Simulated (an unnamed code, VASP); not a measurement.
# One calculation of GaP, two programs

```
Ga P
1.0
     0.00000    2.72581    2.72581
     2.72581    0.00000    2.72581
     2.72581    2.72581    0.00000
Ga P
1 1
Direct
  0.00000 0.00000 0.00000
  0.75000 0.75000 0.75000
```

Change from the starting cell: strained cell.

Alike in both runs: task relaxation of the atoms; functional LDA; k mesh 8 × 8 × 8; occupations gaussian, width 0.02 eV; no spin polarisation.

|  | VASP | unnamed code |
| --- | --- | --- |
| version | VASP 6.6.1 | unnamed code |
| potentials or method | VASP PAW LDA potentials, release 64 (Ga_d, P), cutoff 520 eV | scalar-relativistic, plane waves, PAW |
| valence electrons in the cell | 18 | 18 |

```csv
,VASP,unnamed code,unnamed code less VASP
"gap on the k mesh at the Fermi level, each at its own relaxed structure (eV)",1.49,1.49,-0.002
```

LDA's correlation is that of Perdew and Zunger in VASP and of Perdew and Wang (1992) in the unnamed code. The unnamed code's warnings: stress scf threshold loose.

Noted on VASP's run: the relaxation stopped at its first step, so nothing moved.

Cost of the runs:

- unnamed code: 0.68 s of wall time on 2 threads of an Intel Xeon 6975P-C (Granite Rapids), started by `dft run input.yaml --threads 2 --pin off --max-ram 6144MiB --backend cpu --events-out ev --progress --plain --runs-dir out`.

Each run was timed once on a shared host, so it is rough. The unnamed code's time covers its whole relaxation. The unnamed code was a development build.
